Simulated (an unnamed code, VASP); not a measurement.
Two plane-wave programs on Cs

```
Cs
1.0
    -2.88408    2.88408    2.88408
     2.88408   -2.88408    2.88408
     2.88408    2.88408   -2.88408
Cs
1
Cartesian
  0.0000 0.0000 0.0000
```

Alike in both runs: task single point; functional LDA; k mesh 4 × 4 × 4; occupations fermi-dirac, width 0.1 eV; no spin polarisation.

|  | VASP | unnamed code |
| --- | --- | --- |
| version | VASP 6.6.1 | unnamed code |
| potentials or method | VASP PAW LDA potentials, release 64 (Cs_sv), cutoff 520 eV | plane waves (420 eV) with PAW, scalar-relativistic |
| valence electrons in the cell | 9 | 9 |

|  | VASP | unnamed code | unnamed code less VASP |
| --- | --- | --- | --- |
| pressure (GPa) | 0.0 | 0.0 | +0.01 |

LDA's correlation is that of Perdew and Zunger in VASP and of Perdew and Wang (1992) in the unnamed code.

The k mesh is coarse, so the values compare programs but aren't converged. Spin-orbit coupling is off throughout.

How long it took:

|  | VASP | unnamed code |
| --- | --- | --- |
| wall time | not given | 0.48 s |
| run on | 1 core | 2 threads |
| processor | Intel Xeon 6975P-C | Arm Neoverse V2 |
| launch command | `mpirun -np 1 vasp_std > vasp.out` | `dft run input.yaml --threads 2 --pin off --max-ram 5120MiB --backend cpu --events-out ev --progress --plain --runs-dir out` |

Each run was timed once on a host shared with other jobs, which can slow it. A run may also have computed things that aren't shown. The unnamed code was a development build. These times show the scale of the cost.
